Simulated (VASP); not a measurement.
Al96N95F (a cell with a defect), 192 atoms in the cell. The cell holds a defect, 192 atoms: a = 12.519 Å, b = 12.519 Å, c = 15.052 Å, α = 90.00°, β = 90.00°, γ = 120.00°. 

- Program: VASP 6.6.1
- Task: single point
- Functional: PBE
- Potentials or basis: VASP PAW PBE potentials, release 64 (Al, N, F)
- Cutoff: 520 eV
- k mesh: 1 × 1 × 1
- Occupations: gaussian, width 0.01 eV
- Spin: no spin polarisation
- Dipole correction: no
- Further INCAR settings: LREAL = Auto; ALGO = Normal; EDIFF = 1e-07; NBANDS = 487

Potentials or basis: VASP PAW PBE potentials, release 64 (Al, N, F).

Command:

```sh
$ cat potpaw_PBE.64/Al/POTCAR potpaw_PBE.64/N/POTCAR potpaw_PBE.64/F/POTCAR > POTCAR
$ mpirun -np 1 vasp_gam > vasp.out
```

Hardware: 1 × NVIDIA H100 80GB with 1 thread of Intel Xeon 8481C, with other jobs on the host.

Problem. Estimate the wall time of this run.

Solution. Wall time 4.2 min on 1 × NVIDIA H100 80GB with 1 thread of Intel Xeon 8481C (shared host), peak memory 2.2 GiB. Counts: scf iterations 21, k points 1.
